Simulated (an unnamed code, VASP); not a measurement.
## Two plane-wave programs on LiYZn2Cl6

The input INCAR:

```
PREC = Accurate
ENCUT = 520
EDIFF = 1E-7
ISMEAR = -1
SIGMA = 0.0454
LREAL = F
LASPH = T
NELM = 100
ALGO = Normal
ISIF = 2
LWAVE = F
LCHARG = F
GGA = PE
NBANDS = 51
```

File KPOINTS:

```
Automatic mesh
0
Gamma
  6 6 6
```

POSCAR

```
LiYZn2Cl6
1.0
    0.0000000000      4.8974840000      4.8974840000
    4.8974840000      0.0000000000      4.8974840000
    4.8974840000      4.8974840000      0.0000000000
Y Cl Li Zn
1 6 1 2
Direct
    0.0000000000      0.0000000000      0.0000000000
    0.7495400000      0.2504600000      0.2504600000
    0.2504600000      0.7495400000      0.2504600000
    0.2504600000      0.7495400000      0.7495400000
    0.7495400000      0.2504600000      0.7495400000
    0.2504600000      0.2504600000      0.7495400000
    0.7495400000      0.7495400000      0.2504600000
    0.5000000000      0.5000000000      0.5000000000
    0.2500000000      0.2500000000      0.2500000000
    0.7500000000      0.7500000000      0.7500000000
```

Input for the unnamed code:

```yaml
crystal:
  lattice:
    - [0.0, 4.897484, 4.897484]
    - [4.897484, 0.0, 4.897484]
    - [4.897484, 4.897484, 0.0]
  atoms:
    - { symbol: "Y", position: [0.0, 0.0, 0.0] }
    - { symbol: Cl, position: [0.74954, 0.25046, 0.25046] }
    - { symbol: Cl, position: [0.25046, 0.74954, 0.25046] }
    - { symbol: Cl, position: [0.25046, 0.74954, 0.74954] }
    - { symbol: Cl, position: [0.74954, 0.25046, 0.74954] }
    - { symbol: Cl, position: [0.25046, 0.25046, 0.74954] }
    - { symbol: Cl, position: [0.74954, 0.74954, 0.25046] }
    - { symbol: Li, position: [0.5, 0.5, 0.5] }
    - { symbol: Zn, position: [0.25, 0.25, 0.25] }
    - { symbol: Zn, position: [0.75, 0.75, 0.75] }
  symmetry: { tolerance: 0.0003 }
kpoints:
  mp_grid: { grid: [6, 6, 6], shift: [0, 0, 0] }
  band_path:
    path:
      - [0.375, 0.375, 0.75]
      - [0.0, 0.0, 0.0]
      - [0.5, 0.5, 0.5]
      - [0.5, 0.25, 0.75]
      - [0.5, 0.0, 0.5]
    npoints: 13
magnetization:
  spin_polarized: false
scf:
  occupations: { method: fermi_dirac, width: 0.0454 }
  lower_state_search: "off"
  max_iter: 200
hamiltonian:
  pseudopotentials: { kind: paw }
  xc: pbe
basis:
  ecutwfc: 420
  fft_grid_basis: typed
output:
  forces: true
  stress: true
  eigenvalues: true
  bader: true
  populations: true
  elf: true
  write_potential: true
  volumetric_format: npy
  dos:
    e_range: [-12, 8]
    de: 0.05
    projected: { site_lists: { Cl: [Cl], Li: [Li], "Y": ["Y"], Zn: [Zn] } }
checkpoint:
  read: saved_state
```

Alike in both runs: task single point; functional PBE; k mesh 6 × 6 × 6; occupations fermi-dirac, width 0.0454 eV; no spin polarisation.

```csv
,VASP,unnamed code
version,VASP 6.6.1,unnamed code
potentials or method,"VASP PAW PBE potentials, release 64 (Y_sv, Cl, Li_sv, Zn)",PAW plane waves
plane-wave cutoff (eV),520,420
valence electrons in the cell,80,80
```

|  | VASP | unnamed code | unnamed code less VASP |
| --- | --- | --- | --- |
| rms of the force components (eV/Å) | 0.720 | 0.726 | +0.0064 |

Atom by atom the forces differ by 0.006 eV/Å (rms over components).

Noted on VASP's run: the cutoff is under 1.25 times that of the potentials, so the pressure is a little rough.
